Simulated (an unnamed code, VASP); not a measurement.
# Two plane-wave programs on Al13Ni3

```
Al Ni
1.0
     5.63191    0.20190   -0.22101
     0.20190    5.63185   -0.22109
    -0.22101   -0.22109    7.61121
Al Ni
13 3
Direct
  0.02013 0.02081 0.99944
  0.50858 0.03614 0.98186
  0.03513 0.50899 0.98200
  0.22198 0.22333 0.30519
  0.52827 0.52898 0.97226
  0.54293 0.93119 0.51329
  0.70969 0.25889 0.27627
  0.93042 0.54412 0.51321
  0.25837 0.71101 0.27572
  0.25124 0.25223 0.70559
  0.76550 0.76633 0.22839
  0.76424 0.24595 0.72968
  0.24502 0.76507 0.72995
  0.98017 0.98088 0.49564
  0.47865 0.47987 0.51762
  0.77455 0.77532 0.77608
```

Alike in both runs: task single point; functional PBE; k mesh 6 × 6 × 5; occupations gaussian, width 0.1 eV; no spin polarisation.

|  | VASP | unnamed code |
| --- | --- | --- |
| version | VASP 6.6.1 | unnamed code |
| potentials or method | VASP PAW PBE potentials, release 64 (Al, Ni) | scalar-relativistic, plane waves, PAW |
| plane-wave cutoff (eV) | 520 | 420 |
| valence electrons in the cell | 69 | 93 |

VASP gave:

| Item | Value |
| --- | --- |
| gap on the k mesh at the Fermi level (eV) | none |
| pressure (GPa) | 0.5 |
| traceless stress, the component that is largest in VASP (GPa) | 2.48 |
| rms of the force components (eV/Å) | 0.057 |

Estimate the unnamed code's values.

gap on the k mesh at the Fermi level (eV): none; pressure (GPa): 0.4; traceless stress, the component that is largest in VASP (GPa): 2.48; rms of the force components (eV/Å): 0.057.

Atom by atom the forces differ by 0.003 eV/Å (rms over components). A gap of «none» marks a metal or a gap that the smearing closes. The functional is the same, so the differences come from potentials, cutoffs and numerics. VASP's potentials hold 69 valence electrons a cell and the unnamed code's 93, so a difference there can come from the potentials and not from the codes.

How long it took:

- unnamed code: 47 s of wall time on 4 threads of an Arm Neoverse V2, started by `dft run input.yaml --threads 4 --pin off --max-ram 9216MiB --backend cpu --events-out ev --progress --plain --runs-dir out`.

Each run was timed once on a shared host, so it is rough. A time includes anything else that the run computed. The unnamed code was a development build.
